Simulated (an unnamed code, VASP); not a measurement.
# Re in VASP and in the unnamed code

The input INCAR:

```
PREC = Accurate
ENCUT = 520
EDIFF = 1E-6
ISMEAR = 0
SIGMA = 0.15
LREAL = False
LASPH = True
NELM = 80
ALGO = Fast
ISIF = 2
LWAVE = False
LCHARG = False
GGA = PS
NBANDS = 10
```

File KPOINTS:

```
Automatic mesh
0
Gamma
  20 20 20
```

POSCAR

```
Re
1.0
   -0.0493750000      1.9750000000      1.9750000000
    1.9750000000     -0.0493750000      1.9750000000
    1.9256250000      1.9256250000      0.0000000000
Re
1
Direct
    0.0000000000      0.0000000000      0.0000000000
```

Input for the unnamed code:

```yaml
crystal:
  lattice:
    - [-0.049375, 1.975, 1.975]
    - [1.975, -0.049375, 1.975]
    - [1.925625, 1.925625, 0.0]
  atoms:
    - { symbol: Re, position: [0.0, 0.0, 0.0] }
basis:
  ecutwfc: 420
kpoints:
  mp_grid: { grid: [20, 20, 20] }
hamiltonian:
  xc: pbesol
scf:
  occupations: { method: gaussian, width: 0.15 }
output:
  forces: true
  stress: true
  eigenvalues: true
```

Change from the starting cell: strain -0.0500 x Voigt [0, 0, 0, 0, 0, 1], atoms carried along.

Alike in both runs: task single point; functional PBEsol; k mesh 20 × 20 × 20; occupations gaussian, width 0.15 eV; no spin polarisation.

```csv
,VASP,unnamed code
version,VASP 6.6.1,unnamed code
potentials or method,"VASP PAW PBE potentials, release 64 (Re)","scalar-relativistic, plane waves, PAW"
plane-wave cutoff (eV),520,420
valence electrons in the cell,7,15
```

The unnamed code gave:

| Quantity | Value |
| --- | --- |
| gap on the k mesh at the Fermi level (eV) | none |
| pressure (GPa) | -17.7 |
| traceless stress, the component that is largest in VASP (GPa) | 9.88 |

**Question.** What did VASP give for the same quantities?

**Answer.** gap on the k mesh at the Fermi level (eV): none; pressure (GPa): -18.2; traceless stress, the component that is largest in VASP (GPa): 9.78.

VASP's potentials were made for PBE, not for PBEsol. A gap of «none» marks a metal or a gap that the smearing closes. With one functional, cell and mesh, what is left measures potentials, basis and numerics. VASP's potentials hold 7 valence electrons a cell and the unnamed code's 15, so a difference there can come from the potentials and not from the codes.

Spin-orbit coupling is off throughout.

Time and hardware:

|  | VASP | unnamed code |
| --- | --- | --- |
| wall time | not given | 12 s |
| run on | 1 core | 1 thread |
| processor | Intel Xeon 6975P-C (Granite Rapids) | Arm Neoverse V1 |
| launch command | `mpirun -np 1 vasp_std > vasp.out` | `dft run input.yaml --threads 1 --pin off --max-ram 2560MiB --backend cpu --events-out ev --progress --plain --runs-dir out` |

Each run was timed once on a host shared with other jobs, which can slow it. A run may also have computed things that aren't shown. The unnamed code was a development build.
